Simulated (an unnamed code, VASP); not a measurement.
One calculation of NaTiPt3, two programs

Contents of INCAR:

```
  PREC = Accurate
  ENCUT = 600
  EDIFF = 1E-6
  ISMEAR = 0
  SIGMA = 0.1
  LREAL = F
  LASPH = T
  NELM = 100
  ALGO = Fast
  ISIF = 3
  LWAVE = F
  LCHARG = F
  GGA = PE
  IBRION = 2
  NSW = 90
  EDIFFG = -0.04
```

File KPOINTS:

```
Automatic mesh
0
Gamma
  4 4 4
```

File POSCAR:

```
NaTiPt3
1.0
    4.3096983300      0.0000000000      0.0000000000
    0.0000000000      4.3096983300      0.0000000000
    0.0000000000      0.0000000000      4.3096983300
Na Ti Pt
1 1 3
Direct
    0.0000000000      0.0000000000      0.0000000000
    0.5000000000      0.5000000000      0.5000000000
    0.0000000000      0.5000000000      0.5000000000
    0.5000000000      0.0000000000      0.5000000000
    0.5000000000      0.5000000000      0.0000000000
```

Input for the unnamed code:

```yaml
crystal:
  lattice:
    - [4.30969833, 0.0, 0.0]
    - [0.0, 4.30969833, 0.0]
    - [0.0, 0.0, 4.30969833]
  atoms:
    - { symbol: Na, position: [0.0, 0.0, 0.0] }
    - { symbol: Ti, position: [0.5, 0.5, 0.5] }
    - { symbol: Pt, position: [0.0, 0.5, 0.5] }
    - { symbol: Pt, position: [0.5, 0.0, 0.5] }
    - { symbol: Pt, position: [0.5, 0.5, 0.0] }
basis:
  ecutwfc: 420
kpoints:
  mp_grid: { grid: [4, 4, 4] }
hamiltonian:
  xc: pbe
scf:
  occupations: { method: gaussian, width: 0.1 }
  lower_state_search: "off"
output:
  forces: true
  stress: true
  eigenvalues: true
relax:
  adjacent_minimum: "off"
  f_tol: 0.04
  max_steps: 70
  cell: { stress_tol: 0.4 }
```

Change from the starting cell: species swapped into the GdBRh3 type (Pm-3m, No. 221).

Alike in both runs: task relaxation of cell and atoms; functional PBE; k mesh 4 × 4 × 4; occupations gaussian, width 0.1 eV; no spin polarisation.

|  | VASP | unnamed code |
| --- | --- | --- |
| version | VASP 6.6.1 | unnamed code |
| potentials or method | VASP PAW PBE potentials, release 64 (Na_pv, Ti_sv, Pt), cutoff 600 eV | scalar-relativistic, plane waves, PAW |
| valence electrons in the cell | 49 | 75 |

```tsv
	VASP	unnamed code	unnamed code less VASP
gap on the k mesh at the Fermi level, each at its own relaxed structure (eV)	none	none	-
relaxed volume (Å³/atom)	21.73	21.67	-0.061
relaxed cell length with the largest relative difference (Å)	4.772	4.767	-0.0044
```

A gap of «none» marks a metal or a gap that the smearing closes. VASP's potentials hold 49 valence electrons a cell and the unnamed code's 75, so a difference there can come from the potentials and not from the codes.

The k mesh is coarse, so the values compare programs but aren't converged. Neither program's run includes spin-orbit coupling. Noted on VASP's run: the volume moved by over 15 %.

How long it took:

|  | unnamed code | VASP |
| --- | --- | --- |
| wall time | 18 s | not given |
| run on | 1 thread | 1 core |
| processor | Arm Neoverse V2 | Intel Xeon 6975P-C (Granite Rapids) |
| launch command | `dft run input.yaml --threads 1 --pin off --max-ram 2048MiB --backend cpu --events-out ev --progress --plain --runs-dir out` | `mpirun -np 1 vasp_std > vasp.out` |

Each run was timed once on a host shared with other jobs, which can slow it. The unnamed code's time covers its whole relaxation, of 8 steps. The unnamed code was a development build. These times show the scale of the cost.
